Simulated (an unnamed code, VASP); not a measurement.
**TlBr: VASP beside the unnamed code**

File INCAR:

```
SYSTEM = TlBr
PREC = Accurate ; ENCUT = 500
EDIFF = 1E-6 ; ISMEAR = 0
SIGMA = 0.02 ; LREAL = .FALSE.
LASPH = .TRUE. ; NELM = 120
ALGO = Normal ; ISIF = 2
LWAVE = .FALSE. ; LCHARG = .TRUE.
LELF = .TRUE. ; LVHAR = .TRUE.
NBANDS = 17 ; GGA_COMPAT = .FALSE.
```

File KPOINTS:

```
regular mesh
0
G
  8 8 8
  0 0 0
```

Contents of POSCAR:

```
TlBr
1.0
    4.1288000000      0.0000000000      0.0000000000
    0.0000000000      4.1288000000      0.0000000000
    0.0000000000      0.0000000000      4.1288000000
Tl Br
1 1
Direct
    0.0000000000      0.0000000000      0.0000000000
    0.5000000000      0.5000000000      0.5000000000
```

Input for the unnamed code:

```yaml
crystal:
  lattice:
    - [4.1288, 0.0, 0.0]
    - [0.0, 4.1288, 0.0]
    - [0.0, 0.0, 4.1288]
  atoms:
    - { symbol: Tl, position: [0.0, 0.0, 0.0] }
    - { symbol: Br, position: [0.5, 0.5, 0.5] }
basis:
  ecutwfc: 420
kpoints:
  mp_grid: { grid: [8, 8, 8] }
hamiltonian:
  xc: lda
scf:
  occupations: { method: gaussian, width: 0.02 }
output:
  forces: true
  stress: true
  eigenvalues: true
```

Alike in both runs: task single point; functional LDA; k mesh 8 × 8 × 8; occupations gaussian, width 0.02 eV; no spin polarisation.

|  | VASP | unnamed code |
| --- | --- | --- |
| version | VASP 6.6.1 | unnamed code |
| potentials or method | VASP PAW LDA potentials, release 64 (Tl_d, Br) | scalar-relativistic, plane waves, PAW |
| plane-wave cutoff (eV) | 500 | 420 |
| valence electrons in the cell | 20 | 20 |

The unnamed code gave:

```
gap on the k mesh at the Fermi level (eV) : 1.92
least direct gap on the mesh (eV)         : 1.92
pressure (GPa)                            : -4.2
```

Which values does VASP return?

gap on the k mesh at the Fermi level (eV): 1.90; least direct gap on the mesh (eV): 1.90; pressure (GPa): -4.2.

LDA's correlation is that of Perdew and Zunger in VASP and of Perdew and Wang (1992) in the unnamed code.

Neither program's run includes spin-orbit coupling.

How long it took:

|  | VASP | unnamed code |
| --- | --- | --- |
| wall time | not given | 4.7 s |
| run on | 1 core | 1 thread |
| processor | Intel Xeon 8259CL | not recorded |
| launch command | `mpirun -np 1 vasp_std > vasp.out` | `dft run input.yaml --threads 1 --pin off --max-ram 1331MiB --backend cpu --events-out ev --progress --plain --runs-dir out` |

Each run was timed once on a shared host, so it is rough. A time includes anything else that the run computed. The unnamed code was a development build.
